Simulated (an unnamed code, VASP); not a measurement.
# Sn5H: VASP beside the unnamed code

```
Sn H
1.0
     0.00000    4.38383    4.38383
     4.38383    0.00000    4.38383
     4.38383    4.38383    0.00000
Sn H
5 1
Direct
  0.12543 0.12543 0.62370
  0.12543 0.62370 0.12543
  0.75000 0.75000 0.75000
  0.12543 0.12543 0.12543
  0.62370 0.12543 0.12543
  0.50000 0.50000 0.50000
```

Change from the starting cell: species swapped into the HfNi5 type (F-43m, No. 216).

Alike in both runs: task relaxation of cell and atoms; functional PBE; k mesh 8 × 8 × 8; occupations gaussian, width 0.1 eV; no spin polarisation.

|  | VASP | unnamed code |
| --- | --- | --- |
| version | VASP 6.6.1 | unnamed code |
| potentials or method | VASP PAW PBE potentials, release 64 (Sn_d, H) | scalar-relativistic, plane waves, PAW |
| plane-wave cutoff (eV) | 600 | 420 |
| valence electrons in the cell | 71 | 71 |

```tsv
	VASP	unnamed code	unnamed code less VASP
gap on the k mesh at the Fermi level, each at its own relaxed structure (eV)	none	none	-
relaxed volume (Å³/atom)	27.74	27.74	0.000
relaxed length of the cell vector where the two differ most in proportion (Å)	6.174	6.174	0.0000
```

A gap of «none» marks a metal or a gap that the smearing closes.

Run times:

- unnamed code: 186 s of wall time on 1 thread of an AMD EPYC (Zen 3), started by `dft run input.yaml --threads 1 --pin off --max-ram 2560MiB --backend cpu --events-out ev --progress --plain --runs-dir out`.

Each time is that of a single run on a host shared with other jobs, which can slow it. The unnamed code's time covers its whole relaxation, of 4 steps. The unnamed code was a development build. These times show the scale of the cost.
